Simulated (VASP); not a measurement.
# PbO: electric field gradients with LDA

The system is PbO.

```
Pb O
1.0
     3.98760    0.00000    0.00000
     0.00000    3.98760    0.00000
     0.00000    0.00000    5.03868
Pb O
2 2
Direct
  0.00000 0.50000 0.23510
  0.50000 0.00000 0.76490
  0.00000 0.00000 0.00000
  0.50000 0.50000 0.00000
```

```
Program                : VASP 6.6.1
Task                   : electric field gradients
Functional             : LDA
Potentials or basis    : VASP PAW LDA potentials, release 64 (Pb_d, O_h)
Cutoff                 : 1000 eV
k mesh                 : 7 × 7 × 6
Occupations            : fermi-dirac, width 0.03 eV
Spin                   : no spin polarisation
Dipole correction      : no
Further INCAR settings : ALGO = Normal; EDIFF = 1e-08; NBANDS = 28
```

- Pressure: -2.3 GPa
- Largest force: 0.237 eV/Å
- Band gap on the k mesh: 1.46 eV (least direct gap 2.21 eV)
- Largest electric field gradient by atom: Pb -222.2; O -2.8 V/Å²

Forces on the atoms (eV/Å):
```
Pb   0.000  0.000 -0.237
Pb   0.000  0.000  0.237
O    0.000  0.000  0.000
O    0.000  0.000  0.000
```

Stress tensor (GPa, compression positive):
```
-2.53  0.00  0.00
 0.00 -2.53  0.00
 0.00  0.00 -1.89
```

Levels at points of the mesh, in eV from the valence-band top:
```tsv
k point	band 17	band 18	band 19	band 20	band 21	band 22	band 23	band 24
(0.00, 0.00, 0.00)	-1.69	-1.67	-1.67	-0.01	2.28	5.27	5.61	5.61
(0.00, 0.00, 0.50)	-1.73	-1.70	-1.70	-0.91	1.80	3.96	3.96	4.20
```

Electric field gradients, principal values (V/Å²):
| atom | least | middle | greatest (by size) |
| --- | --- | --- | --- |
| 1 Pb | 111.090 | 111.090 | -222.181 |
| 2 Pb | 111.090 | 111.090 | -222.181 |
| 3 O | 1.402 | 1.402 | -2.805 |
| 4 O | 1.402 | 1.402 | -2.805 |

Run time: 3.1 min on 1 thread of Intel(R) Xeon(R) Platinum 8488C (Sapphire Rapids) (shared host), peak memory 0.38 GiB.

Caveat: without QUAD_EFG the Cq values of the log hold for a quadrupole moment of 1 mb, not for the nuclei; spin-orbit coupling is left out, which moves the levels of the heavy elements. A k mesh can miss the band edges.
